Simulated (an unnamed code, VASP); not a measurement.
One calculation of Ge, two programs

Contents of INCAR:

```
SYSTEM = Ge
PREC = Accurate
ENCUT = 600
EDIFF = 1E-6
ISMEAR = -1
SIGMA = 0.05
LREAL = .FALSE.
LASPH = .TRUE.
NELM = 80
ALGO = Normal
ISIF = 3
LWAVE = .FALSE.
LCHARG = .FALSE.
GGA = B5
ALDAX = 1.0
AGGAX = 1.0
AGGAC = 1.0
ALDAC = 0.0
IVDW = 12
VDW_S6 = 1.0
VDW_S8 = 2.6996
VDW_A1 = 0.4298
VDW_A2 = 4.2359
IBRION = 2
NSW = 60
EDIFFG = -0.01
```

File KPOINTS:

```
regular mesh
0
G
  12 12 12
  0 0 0
```

The input POSCAR:

```
Ge
1.0
   -1.6084200000      1.6084200000      1.8731800000
    1.6084200000     -1.6084200000      1.8731800000
    1.6084200000      1.6084200000     -1.8731800000
Ge
1
Direct
    0.5000000000      0.5000000000      0.0000000000
```

Contents of input.yaml:

```yaml
crystal:
  lattice:
    - [-1.60842, 1.60842, 1.87318]
    - [1.60842, -1.60842, 1.87318]
    - [1.60842, 1.60842, -1.87318]
  atoms:
    - { symbol: Ge, position: [0.5, 0.5, 0.0] }
hamiltonian:
  xc: blyp
  pseudopotentials: { kind: paw }
  dispersion: d3bj
kpoints:
  mp_grid: { grid: [12, 12, 12] }
scf:
  occupations: { method: fermi_dirac, width: 0.05 }
output:
  forces: true
  stress: true
  eigenvalues: true
  write_density: true
  write_potential: true
  elf: true
  volumetric_format: npy
relax:
  f_tol: 0.01
  max_steps: 40
  cell: { stress_tol: 0.05 }
```

Alike in both runs: task relaxation of cell and atoms; functional BLYP; dispersion D3(BJ); k mesh 12 × 12 × 12; occupations fermi-dirac, width 0.05 eV; no spin polarisation.

```csv
,VASP,unnamed code
version,VASP 6.6.1,unnamed code
potentials or method,"VASP PAW PBE potentials, release 64 (Ge_d)",unnamed-code PAW
plane-wave cutoff (eV),600,420
valence electrons in the cell,14,14
```

VASP gave:

```
gap on the k mesh at the Fermi level, each at its own relaxed structure (eV) : none
relaxed volume (Å³/atom)                                                     : 23.61
relaxed cell length with the largest relative difference (Å)                 : 3.161
```

Problem. Which values does the unnamed code return?

Solution. gap on the k mesh at the Fermi level, each at its own relaxed structure (eV): none; relaxed volume (Å³/atom): 23.60; relaxed cell length with the largest relative difference (Å): 3.162.

VASP's potentials were made for PBE, not for BLYP. A gap of «none» marks a metal or a gap that the smearing closes.

Noted on VASP's run: the volume moved by over 15 %. Noted on the unnamed code's run: the volume moved by over 15 %; the plane-wave basis is chosen anew once the cell has moved, so the energies of steps on either side of that aren't comparable.

Cost of the runs:

- unnamed code: 22 s of wall time on 2 threads of an Arm Neoverse V2, started by `dft run input.yaml --threads 2 --pin off --max-ram 5632MiB --backend cpu --events-out ev --progress --plain --runs-dir out`.

Each run was timed once on a shared host, so it is rough. The unnamed code's time covers its whole relaxation, of 18 steps. The unnamed code was a development build.
